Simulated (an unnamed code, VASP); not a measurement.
## Two plane-wave programs on C

File INCAR:

```
PREC     = Accurate       # precision mode
ENCUT    = 1000           # plane-wave cutoff, eV
EDIFF    = 1E-8           # SCF threshold, eV
ISMEAR   = -1             # smearing method
SIGMA    = 0.08           # smearing width, eV
LREAL    = False          # projectors in reciprocal space
LASPH    = True           # aspherical terms in the spheres
NELM     = 120            # most SCF steps
ALGO     = Normal         # electronic algorithm
ISIF     = 2              # what is computed and relaxed
LWAVE    = False          # write WAVECAR
LCHARG   = False          # write CHGCAR
GGA      = CA             # functional
LEFG     = True         
NBANDS   = 11             # bands
GGA_COMPAT= False
```

Contents of KPOINTS:

```
regular mesh
0
Gamma
  20 20 20
```

The input POSCAR:

```
C
1.0
    0.0000000000      1.7834000000      1.7477320000
    1.7834000000      0.0000000000      1.7477320000
    1.7834000000      1.7834000000      0.0000000000
C
2
Direct
    0.5000000000      0.5000000000      0.5000000000
    0.7500000000      0.7500000000      0.7500000000
```

Input for the unnamed code:

```yaml
crystal:
  lattice:
    - [0.0, 1.7834, 1.747732]
    - [1.7834, 0.0, 1.747732]
    - [1.7834, 1.7834, 0.0]
  atoms:
    - { symbol: C, position: [0.5, 0.5, 0.5] }
    - { symbol: C, position: [0.75, 0.75, 0.75] }
kpoints:
  mp_grid: { grid: [20, 20, 20] }
scf:
  occupations: { method: fermi_dirac, width: 0.08 }
hamiltonian:
  xc: lda
  pseudopotentials: { kind: paw }
output:
  forces: true
  stress: true
  eigenvalues: true
  efg: { contact_densities: true }
  write_density: true
  write_potential: true
  elf: true
  volumetric_format: npy
```

Change from the starting cell: zz strain of -2 %, PAW files.

Alike in both runs: task electric field gradients; functional LDA; k mesh 20 × 20 × 20; occupations fermi-dirac, width 0.08 eV; no spin polarisation.

```csv
,VASP,unnamed code
version,VASP 6.6.1,unnamed code
potentials or method,"VASP PAW LDA potentials, release 64 (C_h)","PAW with the unnamed code's default frozen-core files, scalar-relativistic"
plane-wave cutoff (eV),1000,420
valence electrons in the cell,8,8
```

|  | VASP | unnamed code | unnamed code less VASP |
| --- | --- | --- | --- |
| gap on the k mesh at the Fermi level (eV) | 3.64 | 3.64 | +0.001 |
| size of Vzz on the site where it differs most (V/Å²) | 0.8 | 1.0 | +0.22 |

LDA's correlation is that of Perdew and Zunger in VASP and of Perdew and Wang (1992) in the unnamed code.

Time and hardware:

|  | unnamed code | VASP |
| --- | --- | --- |
| wall time | 5.2 s | not given |
| run on | 1 thread | 1 core |
| processor | Arm Neoverse V2 | Intel Xeon Platinum 8488C (Sapphire Rapids) |
| launch command | `dft run input.yaml --threads 1 --pin off --max-ram 3072MiB --backend cpu --events-out ev --progress --plain --runs-dir out` | `mpirun -np 1 vasp_std > vasp.out` |

Each run was timed once on a shared host, so it is rough. A run may also have computed things that aren't shown. The unnamed code was a development build. These times show the scale of the cost.
